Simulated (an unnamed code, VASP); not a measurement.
## Ni: VASP beside the unnamed code

The input INCAR:

```
ALGO = Normal
EDIFF = 1E-6
ENCUT = 520
ISIF = 2
ISMEAR = -1
ISPIN = 2
LASPH = True
LCHARG = False
LMAXMIX = 4
LORBIT = 11
LREAL = False
LWAVE = False
MAGMOM = 1 1
NBANDS = 21
NELM = 150
PREC = Accurate
SIGMA = 0.1
```

The input KPOINTS:

```
k-points
0
Gamma
  15 11 15
```

The input POSCAR:

```
Ni
1.0
   -1.7124962486      1.7124962486      0.0000000000
    0.0000000000      0.0000000000      3.4249924972
    1.7124962486      1.7124962486      0.0000000000
Ni
2
Direct
    0.0000000000      0.0000000000      0.0000000000
    0.5000000000      0.5000000000      0.5000000000
```

Input for the unnamed code:

```yaml
crystal:
  lattice:
    - [-1.7124962486, 1.7124962486, 0.0]
    - [0.0, 0.0, 3.4249924972]
    - [1.7124962486, 1.7124962486, 0.0]
  atoms:
    - { symbol: Ni, position: [0.0, 0.0, 0.0], spin: 1.0 }
    - { symbol: Ni, position: [0.5, 0.5, 0.5], spin: 1.0 }
magnetization:
  spin_polarized: true
kpoints:
  mp_grid: { grid: [15, 11, 15] }
scf:
  occupations: { method: fermi_dirac, width: 0.1 }
hamiltonian:
  xc: lda
  pseudopotentials: { kind: all_electron, lapw: { basis_error: 0.001 } }
output:
  forces: true
  stress: true
  eigenvalues: true
```

Alike in both runs: task single point; functional LDA; k mesh 15 × 11 × 15; occupations fermi-dirac, width 0.1 eV; collinear spin.

|  | VASP | unnamed code |
| --- | --- | --- |
| version | VASP 6.6.1 | unnamed code |
| potentials or method | VASP PAW LDA potentials, release 64 (Ni), cutoff 520 eV | all-electron LAPW, scalar-relativistic |

```tsv
	VASP	unnamed code	unnamed code less VASP
pressure (GPa)	-0.1	0.0	+0.12
net moment per atom (μB)	0.55	0.58	+0.028
size of the moment on the site where the two differ most (μB)	0.55	0.60	+0.046
```

LDA's correlation is that of Perdew and Zunger in VASP and of Perdew and Wang (1992) in the unnamed code. Site moments also hang on the region over which each program counts them. The unnamed code ran all-electron here, and VASP with PAW potentials.

Run times:

|  | VASP | unnamed code |
| --- | --- | --- |
| wall time | not given | 24 s |
| run on | 1 core | 3 threads |
| processor | Intel Xeon 6975P-C (Granite Rapids) | Intel Xeon 6975P-C (Granite Rapids) |
| launch command | `mpirun -np 1 vasp_std > vasp.out` | `dft run input.yaml --threads 3 --pin off --max-ram 9216MiB --backend cpu --events-out ev --progress --plain --runs-dir out` |

Each time is that of a single run on a host shared with other jobs, which can slow it. A run may also have computed things that aren't shown. The unnamed code was a development build.
